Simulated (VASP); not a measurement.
InSi63H (a cell with a defect):

```
Si In H
1.0
    10.86558    0.00000    0.00000
     0.00000   10.86558    0.00000
     0.00000    0.00000   10.86558
Si In H
63 1 1
Direct
  0.00055 0.99920 0.99986
  0.99983 0.99560 0.50000
  0.99899 0.49961 0.99554
  0.00076 0.49907 0.49960
  0.49947 0.00125 0.00232
  0.50000 0.99945 0.49998
  0.49991 0.49932 0.00021
  0.12603 0.12441 0.12505
  0.12158 0.12095 0.62480
  0.12113 0.62432 0.12083
  0.12644 0.62376 0.62432
  0.62446 0.12456 0.12512
  0.62543 0.12412 0.62477
  0.62541 0.62417 0.12478
  0.63964 0.64275 0.64239
  0.25091 0.24954 0.00042
  0.24519 0.24477 0.50064
  0.24942 0.74913 0.99918
  0.25011 0.75036 0.49964
  0.74963 0.24888 0.99963
  0.75658 0.24308 0.49984
  0.75100 0.74894 0.00048
  0.75109 0.75151 0.49610
  0.37547 0.37513 0.12593
  0.36464 0.36191 0.63439
  0.37468 0.87578 0.12328
  0.37646 0.87439 0.62578
  0.87873 0.37400 0.12088
  0.87635 0.37348 0.62417
  0.87591 0.87437 0.12550
  0.87473 0.87336 0.62445
  0.25111 0.99995 0.25025
  0.24919 0.99845 0.74953
  0.24448 0.49982 0.24470
  0.24985 0.49933 0.75145
  0.74949 0.99885 0.24932
  0.75121 0.00014 0.74965
  0.75678 0.49969 0.24383
  0.74941 0.49479 0.75080
  0.37571 0.12544 0.37589
  0.37439 0.12189 0.87685
  0.36446 0.63208 0.36262
  0.37655 0.62524 0.87514
  0.87870 0.12010 0.37436
  0.87605 0.12510 0.87512
  0.87666 0.62407 0.37417
  0.87347 0.62360 0.87276
  0.00039 0.24870 0.24931
  0.00126 0.24983 0.75048
  0.00147 0.75005 0.25018
  0.99960 0.74782 0.74847
  0.50146 0.24895 0.24948
  0.49828 0.24445 0.75235
  0.49836 0.75097 0.24596
  0.50270 0.75974 0.76036
  0.12512 0.37397 0.37461
  0.12633 0.37542 0.87577
  0.12667 0.87509 0.37594
  0.12428 0.87346 0.87414
  0.64569 0.36261 0.36292
  0.62242 0.37232 0.87542
  0.62279 0.87457 0.37326
  0.62842 0.88123 0.88175
  0.48718 0.47541 0.47767
  0.51265 0.60438 0.59032
```

Base run:

* Program: VASP 6.6.1
* Functional: LDA
* Potentials or basis: VASP PAW LDA potentials, release 64 (Si, In_d, H)
* Cutoff: 400 eV
* k mesh: 1 × 1 × 1, shifted
* Occupations: fermi-dirac, width 0.05 eV
* Spin: no spin polarisation

Its results: band gap on the k mesh 0.87 eV; pressure -0.4 GPa; largest force 0.228 eV/Å.

Task: The run is repeated on the same cell with these changes: functional from LDA to PBE; potentials or basis from VASP PAW LDA potentials, release 64 (Si, In_d, H) to VASP PAW PBE potentials, release 64 (Si, In_d, H). What comes out?

Result: Band gap on the k mesh 0.96 eV; pressure 3.1 GPa; largest force 0.332 eV/Å.

Caveats: spin-orbit coupling is left out, which moves the levels of the heavy elements.

A k mesh can miss the band edges.

Wall time of the runs with 65 atoms in the input: PBE single point, 20 min; LDA single point, 21 min. They ran on one MPI rank of Intel Xeon 8259CL. Launch command: `mpirun -np 1 vasp_std > vasp.out`. The times give a sense of scale, and aren't a controlled comparison. The hosts were shared with other jobs.
